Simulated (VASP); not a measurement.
# Y (Fm-3m) in VASP: further runs, part 2 of 2

VASP 6.6.1. Earlier steps stand in the parts before.

## Step 3: Single point, LDA

This run uses another cell than the first one, of 18.59 Å³/atom.

Contents of INCAR:

```
  PREC = Accurate
  ENCUT = 500
  EDIFF = 1E-6
  ISMEAR = 1
  SIGMA = 0.05
  LREAL = F
  LASPH = T
  NELM = 120
  ALGO = Normal
  ISIF = 2
  LWAVE = F
  LCHARG = F
  NBANDS = 12
  GGA_COMPAT = F
```

Contents of KPOINTS:

```
Automatic mesh
0
Gamma
  8 8 8
```

Contents of POSCAR:

```
Y
1.0
    0.0000000000      2.1025424193      2.1025424193
    2.1025424193      0.0000000000      2.1025424193
    2.1025424193      2.1025424193      0.0000000000
Y
1
Direct
    0.0000000000      0.0000000000      0.0000000000
```

Potentials or basis: VASP PAW LDA potentials, release 64 (Y_sv).

The run is started by

```console
$ cat potpaw_LDA.64/Y_sv/POTCAR > POTCAR
$ mpirun -np 1 vasp_std > vasp.out
```

OUTCAR:

```text
PREC = Accurate
   ENCUT = 500
   EDIFF = 1E-6
   ISMEAR = 1
   LREAL = F
   LASPH = T
   NELM = 120
   ISIF = 2

 ion  position               nearest neighbor table
   1  0.000  0.000  0.000-

  LATTYP: Found a face centered cubic cell.
 ALAT       =     4.2050848386

  Lattice vectors:

 A1 = (   0.0000000000,   2.1025424193,   2.1025424193)
 A2 = (   2.1025424193,   0.0000000000,   2.1025424193)
 A3 = (   2.1025424193,   2.1025424193,   0.0000000000)

Analysis of symmetry for initial positions (statically):
=====================================================================
 Subroutine PRICEL returns:
 Original cell was already a primitive cell.

 Routine SETGRP: Setting up the symmetry group for a
 face centered cubic supercell.

 Subroutine GETGRP returns: Found 48 space group operations
 (whereof 48 operations were pure point group operations)
 out of a pool of 48 trial point group operations.

The static configuration has the point symmetry O_h .

Analysis of symmetry for dynamics (positions and initial velocities):
=====================================================================
 Subroutine PRICEL returns:
 Original cell was already a primitive cell.

 Routine SETGRP: Setting up the symmetry group for a
 face centered cubic supercell.

 Subroutine GETGRP returns: Found 48 space group operations
 (whereof 48 operations were pure point group operations)
 out of a pool of 48 trial point group operations.

The dynamic configuration has the point symmetry O_h .

 Subroutine INISYM returns: Found 48 space group operations
 (whereof 48 operations are pure point group operations),
 and found     1 'primitive' translations

----------------------------------------------------------------------------------------

                                     Primitive cell

  volume of cell :      18.5894

  direct lattice vectors                    reciprocal lattice vectors
[... 113 lines left out ...]
   IVDW    =     0    specifies the selected vdW correction
   LEPSILON=     F    determine dielectric tensor
   LRPA    =     F    only Hartree local field effects (RPA)
 non-spin polarized calculation
 Methfessel and Paxton  Order N= 1 SIGMA  =   0.05
  energy-cutoff  :      500.00
  volume of cell :       18.59
 maximum number of plane-waves:       489
 NGX is ok and might be reduce to    24

 number of electron      11.0000001 magnetization

 Free energy of the ion-electron system (eV)
  ---------------------------------------------------
  ext. energy  EPLUGINS =         0.00000000
  ---------------------------------------------------
  free energy    TOTEN  =        -5.92849649 eV

  energy without entropy =       -5.92730895  energy(sigma->0) =       -5.92810064

 E-fermi :   6.2609     XC(G=0): -12.1202

 val. band max:        6.2596813841   @ k =   0.5000   0.2500   0.1250
 cond. band min:       6.3027853025   @ k =  -0.3750   0.2500   0.0000
 fundamental gap:      0.0431039184
 Fermi energy:         6.2608870288

 k-point     1 :       0.0000    0.0000    0.0000
  band No.  band energies     occupation
      1     -35.6278      2.00000
      2     -14.1836      2.00000
      3     -14.1836      2.00000
      4     -14.1836      2.00000
      5       1.4464      2.00000
      6       8.3960      0.00000
      7       8.3960      0.00000
      8       8.3960      0.00000
      9      12.2132      0.00000
     10      12.2132      0.00000
     11      16.7557      0.00000
     12      21.9886      0.00000
[... 331 lines left out ...]
 k-point    24 :      -0.3750    0.2500    0.1250
  band No.  band energies     occupation
      1     -34.9269      2.00000
      2     -16.7567      2.00000
      3     -15.3781      2.00000
      4     -14.8017      2.00000
      5       5.1435      2.00000
      6       5.8209      2.00000
      7       8.5050      0.00000
      8       9.7066      0.00000
      9      14.2700      0.00000
     10      17.2432      0.00000
     11      19.2567      0.00000
     12      21.1356      0.00000

 [... further k-points ...]

------------------------ aborting loop because EDIFF is reached ----------------------------------------

  FORCE on cell =-STRESS in cart. coord.  units (eV):
  Direction    XX          YY          ZZ          XY          YZ          ZX
  --------------------------------------------------------------------------------------
  -------------------------------------------------------------------------------------
  Total        4.5862072      4.5862072      4.5862072     -0.0000000     -0.0000000      0.0000000
  in kB      395.2755535    395.2755535    395.2755535     -0.0000000     -0.0000000      0.0000000
  external PRESSURE =     395.2755535 kB  Pullay stress =       0.0000000 kB

 VOLUME and BASIS-vectors are now :
 -----------------------------------------------------------------------------
  energy-cutoff  :      500.00
  volume of cell :       18.59
      direct lattice vectors                 reciprocal lattice vectors
     0.000000000  2.102542419  2.102542419    -0.237807331  0.237807331  0.237807331
     2.102542419  0.000000000  2.102542419     0.237807331 -0.237807331  0.237807331
     2.102542419  2.102542419  0.000000000     0.237807331  0.237807331 -0.237807331

 POSITION                                       TOTAL-FORCE (eV/Angst)
 -----------------------------------------------------------------------------------
      0.00000      0.00000      0.00000        -0.000000      0.000000      0.000000
 -----------------------------------------------------------------------------------
    total drift:                               -0.000000     -0.000000     -0.000000

  FREE ENERGIE OF THE ION-ELECTRON SYSTEM (eV)
  ---------------------------------------------------
  free  energy   TOTEN  =        -5.9284964886 eV

  energy  without entropy=       -5.9273089491  energy(sigma->0) =       -5.92810064
```

OSZICAR:

```text
N       E                     dE             d eps       ncg     rms          rms(c)
DAV:   1     0.283208755785E+02    0.28321E+02   -0.59624E+03   696   0.861E+02
DAV:   2    -0.493890937973E+01   -0.33260E+02   -0.32084E+02   800   0.175E+02
DAV:   3    -0.590830625142E+01   -0.96940E+00   -0.96360E+00   872   0.222E+01
DAV:   4    -0.592652226500E+01   -0.18216E-01   -0.18214E-01   768   0.289E+00
DAV:   5    -0.592678428865E+01   -0.26202E-03   -0.26202E-03   860   0.255E-01    0.311E+01
DAV:   6    -0.588008436181E+01    0.46700E-01   -0.20376E-01   860   0.283E+00    0.185E+01
DAV:   7    -0.593046875102E+01   -0.50384E-01   -0.25825E-01   924   0.307E+00    0.201E+00
DAV:   8    -0.592866555140E+01    0.18032E-02   -0.29150E-02   712   0.142E+00    0.406E-01
DAV:   9    -0.592848994348E+01    0.17561E-03   -0.75925E-04   884   0.213E-01    0.154E-01
DAV:  10    -0.592849709214E+01   -0.71487E-05   -0.41978E-05   736   0.611E-02    0.105E-02
DAV:  11    -0.592849648855E+01    0.60359E-06   -0.13793E-06   832   0.832E-03
   1 F= -.59284965E+01 E0= -.59281006E+01  d E =-.118754E-02
```

It took 16 s on 1 thread of Intel Xeon 8259CL, shared host; peak memory 0.12 GiB.

What came out:

| Item | Value |
| --- | --- |
| Free energy | -5.9285 eV |
| Pressure | 39.5 GPa |
| Band gap on the k mesh | zero (an odd number of electrons rules out a gap without spin polarisation) |

Caveat: the cell stands under pressure.

The gap in the log of VASP goes by the Fermi energy; the results here count the filled bands.